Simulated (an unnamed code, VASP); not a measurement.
One calculation of InGa3As2, two programs

```
In Ga As
1.0
     5.04687    0.00000    0.00000
     0.00000    5.04687    0.00000
     0.00000    0.00000    8.03028
In Ga As
1 3 2
Direct
  0.50000 0.50000 0.00000
  0.00000 0.50000 0.50000
  0.50000 0.00000 0.50000
  0.00000 0.00000 0.50000
  0.50000 0.50000 0.31999
  0.50000 0.50000 0.68001
```

Alike in both runs: task single point; functional PBE; k mesh 8 × 8 × 6; no spin polarisation.

```csv
,VASP,unnamed code
version,VASP 6.6.1,unnamed code
potentials or method,"VASP PAW PBE potentials, release 64 (In_d, Ga_d, As)","scalar-relativistic, plane waves, PAW"
plane-wave cutoff (eV),500,420
occupations,"fermi-dirac, width 0.1 eV","fermi-dirac, width 0.001 eV"
valence electrons in the cell,62,82
```

|  | VASP | unnamed code | unnamed code less VASP |
| --- | --- | --- | --- |
| gap on the k mesh at the Fermi level (eV) | none | none | - |
| pressure (GPa) | 0.1 | 0.0 | -0.11 |
| traceless stress, the component that is largest in VASP (GPa) | 0.06 | 0.03 | -0.026 |
| rms of the force components (eV/Å) | 0.019 | 0.000 | -0.0185 |

Atom by atom the forces differ by 0.019 eV/Å (rms over components). A gap of «none» marks a metal or a gap that the smearing closes. VASP's potentials hold 62 valence electrons a cell and the unnamed code's 82, so a difference there can come from the potentials and not from the codes.

Time and hardware:

|  | VASP | unnamed code |
| --- | --- | --- |
| wall time | not given | 89 s |
| run on | 1 core | 1 thread |
| processor | AMD EPYC (Zen 5) | Intel Xeon at 2.5 GHz (Skylake/Cascade Lake) |
| launch command | `mpirun -np 1 vasp_std > vasp.out` | `dft run input.yaml --threads 1 --pin off --max-ram 2560MiB --backend cpu --events-out ev --progress --plain --runs-dir out` |

Each run was timed once on a shared host, so it is rough. A run may also have computed things that aren't shown. The unnamed code was a development build.
